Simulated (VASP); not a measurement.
Input of a VASP 6.6.1 run:

File INCAR:

```
SYSTEM = BN
ALGO = Normal
EDIFF = 1E-6
ENCUT = 600
GGA = PE
GGA_COMPAT = .FALSE.
ISIF = 2
ISMEAR = 0
LASPH = .TRUE.
LCHARG = .FALSE.
LREAL = .FALSE.
LWAVE = .FALSE.
NBANDS = 16
NELM = 120
PREC = Accurate
SIGMA = 0.02
```

File KPOINTS:

```
k-points
0
G
  12 12 6
  0 0 0
```

File POSCAR:

```
BN
1.0
    2.5540675913      0.0000000000      0.0000000000
   -1.2770337957      2.2118874171      0.0000000000
    0.0000000000      0.0000000000      4.2238942867
B N
2 2
Direct
    0.3333333333      0.6666666667     -0.0003145802
    0.6666666667      0.3333333333      0.4996854198
    0.3333333333      0.6666666667      0.3743145802
    0.6666666667      0.3333333333      0.8743145802
```

Potentials or basis: VASP PAW PBE potentials, release 64 (B, N).

Command:

```sh
$ cat potpaw_PBE.64/B/POTCAR potpaw_PBE.64/N/POTCAR > POTCAR
$ mpirun -np 1 vasp_std > vasp.out
```

(1) What does it give for the largest force?

(2) Estimate the pressure.

(3) Estimate the band gap on the k mesh.

Results:

(1) 0.003 eV/Å.

(2) 0.2 GPa.

(3) 5.21 eV (least direct gap 8.24 eV).

Time and hardware: the PBE single point behind this (4 atoms in its input) needed 22 s (wall time) on one MPI rank of Intel Xeon 8481C. The host was shared with other jobs, which can slow a run.
